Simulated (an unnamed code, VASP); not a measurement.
## Sn2GeP2: VASP beside the unnamed code

File INCAR:

```
SYSTEM = Sn2GeP2
  PREC = Accurate
  ENCUT = 600
  EDIFF = 1E-6
  ISMEAR = 0
  SIGMA = 0.1
  LREAL = .FALSE.
  LASPH = .TRUE.
  NELM = 100
  ALGO = Normal
  ISIF = 3
  LWAVE = .FALSE.
  LCHARG = .FALSE.
  GGA = PE
  IBRION = 2
  NSW = 90
  EDIFFG = -0.04
```

The input KPOINTS:

```
Automatic mesh
0
G
  4 4 4
  0 0 0
```

POSCAR

```
Sn2GeP2
1.0
   -2.9261477000      2.9261477000      3.7871194300
    2.9261477000     -2.9261477000      3.7871194300
    2.9261477000      2.9261477000     -3.7871194300
Sn Ge P
2 1 2
Direct
    0.2055024500      0.2055024500      0.0000000000
    0.7944975500      0.7944975500      0.0000000000
    0.5000000000      0.5000000000      0.0000000000
    0.7500000000      0.2500000000      0.5000000000
    0.2500000000      0.7500000000      0.5000000000
```

Input for the unnamed code:

```yaml
crystal:
  lattice:
    - [-2.9261477, 2.9261477, 3.78711943]
    - [2.9261477, -2.9261477, 3.78711943]
    - [2.9261477, 2.9261477, -3.78711943]
  atoms:
    - { symbol: Sn, position: [0.20550245, 0.20550245, 0.0] }
    - { symbol: Sn, position: [0.79449755, 0.79449755, 0.0] }
    - { symbol: Ge, position: [0.5, 0.5, 0.0] }
    - { symbol: P, position: [0.75, 0.25, 0.5] }
    - { symbol: P, position: [0.25, 0.75, 0.5] }
basis:
  ecutwfc: 420
kpoints:
  mp_grid: { grid: [4, 4, 4] }
hamiltonian:
  xc: pbe
scf:
  occupations: { method: gaussian, width: 0.1 }
  lower_state_search: "off"
output:
  forces: true
  stress: true
  eigenvalues: true
relax:
  adjacent_minimum: "off"
  f_tol: 0.04
  max_steps: 70
  cell: { stress_tol: 0.4 }
```

Alike in both runs: task relaxation of cell and atoms; functional PBE; k mesh 4 × 4 × 4; occupations gaussian, width 0.1 eV; no spin polarisation.

|  | VASP | unnamed code |
| --- | --- | --- |
| version | VASP 6.6.1 | unnamed code |
| potentials or method | VASP PAW PBE potentials, release 64 (Sn_d, Ge_d, P) | scalar-relativistic, plane waves, PAW |
| plane-wave cutoff (eV) | 600 | 420 |
| valence electrons in the cell | 52 | 52 |

VASP gave:

* gap on the k mesh at the Fermi level, each at its own relaxed structure (eV): none
* relaxed volume (Å³/atom): 23.35
* relaxed length of the cell vector where the two differ most in proportion (Å): 5.769

Estimate the unnamed code's values.

gap on the k mesh at the Fermi level, each at its own relaxed structure (eV): none; relaxed volume (Å³/atom): 23.28; relaxed length of the cell vector where the two differ most in proportion (Å): 5.767.

A gap of «none» marks a metal or a gap that the smearing closes.

The k mesh is coarse, so the values compare programs but aren't converged.

Time and hardware:

- unnamed code: 37 s of wall time on 1 thread of an Arm Neoverse V2, started by `dft run input.yaml --threads 1 --pin off --max-ram 2560MiB --backend cpu --events-out ev --progress --plain --runs-dir out`.

Each run was timed once on a shared host, so it is rough. The unnamed code's time covers its whole relaxation, of 10 steps. The unnamed code was a development build.
